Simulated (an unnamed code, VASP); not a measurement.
**Ga3As3CO: VASP beside the unnamed code**

File INCAR:

```
PREC = Accurate
ENCUT = 520
EDIFF = 1E-7
ISMEAR = 0
SIGMA = 0.05
LREAL = F
LASPH = T
NELM = 80
ALGO = Normal
ISIF = 2
LWAVE = F
LCHARG = T
LDIPOL = T
IDIPOL = 3
DIPOL = 0.5 0.5 0.323
GGA = PE
IVDW = 12
LELF = T
LVHAR = T
LVACPOTAV = T
NBANDS = 42
```

The input KPOINTS:

```
regular mesh
0
Gamma
  7 5 1
```

File POSCAR:

```
Ga3As3CO
1.0
    4.0137031111      0.0000000000      0.0000000000
    0.0000000000      5.6762333751      0.0000000000
    0.0000000000      0.0000000000     23.3352699083
Ga As O C
3 3 1 1
Direct
    0.5000000000      0.5000000000      0.1714143447
    0.0000000000      0.0653835255      0.2680035048
    0.5000000000      0.4894639609      0.3228546357
    0.0000000000      0.2500000000      0.1714143447
    0.5000000000      0.8102208698      0.2504948966
    0.0000000000      0.2887573198      0.3593388866
    0.3333333333      0.9554239865      0.4964703624
    0.3333333333      0.9554239865      0.5457519865
```

Input for the unnamed code:

```yaml
crystal:
  lattice:
    - [4.0137031111, 0.0, 0.0]
    - [0.0, 5.6762333751, 0.0]
    - [0.0, 0.0, 23.3352699083]
  atoms:
    - { symbol: Ga, position: [0.5, 0.5, 0.1714143447] }
    - { symbol: As, position: [0.0, 0.25, 0.1714143447] }
    - { symbol: Ga, position: [0.0, 0.0653835255, 0.2680035048] }
    - { symbol: As, position: [0.5, 0.8102208698, 0.2504948966] }
    - { symbol: Ga, position: [0.5, 0.4894639609, 0.3228546357] }
    - { symbol: As, position: [0.0, 0.2887573198, 0.3593388866] }
    - { symbol: O, position: [0.3333333333, 0.9554239865, 0.4964703624] }
    - { symbol: C, position: [0.3333333333, 0.9554239865, 0.5457519865] }
basis:
  ecutwfc: 420
kpoints:
  mp_grid: { grid: [7, 5, 1] }
hamiltonian:
  xc: pbe
  pseudopotentials: { kind: paw, paw: { folder: soft_1 } }
  dispersion: d3bj
scf:
  occupations: { method: gaussian, width: 0.05 }
output:
  forces: true
  eigenvalues: true
efield:
  axis: 3
  dipole_correction: true
  ramp_width: 0.04
```

Alike in both runs: task single point; functional PBE; dispersion D3(BJ); k mesh 7 × 5 × 1; occupations gaussian, width 0.05 eV; no spin polarisation.

|  | VASP | unnamed code |
| --- | --- | --- |
| version | VASP 6.6.1 | unnamed code |
| potentials or method | VASP PAW PBE potentials, release 64 (Ga_d, As, O, C) | scalar-relativistic, plane waves, PAW |
| plane-wave cutoff (eV) | 520 | 420 |
| valence electrons in the cell | 64 | 94 |

```tsv
	VASP	unnamed code	unnamed code less VASP
gap on the k mesh at the Fermi level (eV)	0.40	0.41	+0.008
least direct gap on the mesh (eV)	0.75	0.76	+0.003
rms of the force components (eV/Å)	0.378	0.544	+0.1658
```

VASP's potentials hold 64 valence electrons a cell and the unnamed code's 94, so a difference there can come from the potentials and not from the codes.

Noted on VASP's run: the standard files for N, O and F lose accuracy on very short bonds.

How long it took:

|  | VASP | unnamed code |
| --- | --- | --- |
| wall time | not given | 24 s |
| run on | 1 core | 2 threads |
| processor | Intel Xeon 6975P-C (Granite Rapids) | Intel Xeon Platinum 8488C (Sapphire Rapids) |
| launch command | `mpirun -np 1 vasp_std > vasp.out` | `dft run input.yaml --threads 2 --pin off --max-ram 6144MiB --backend cpu --events-out ev --progress --plain --runs-dir out` |

Each run was timed once on a shared host, so it is rough. A run may also have computed things that aren't shown. The unnamed code was a development build. These times show the scale of the cost.
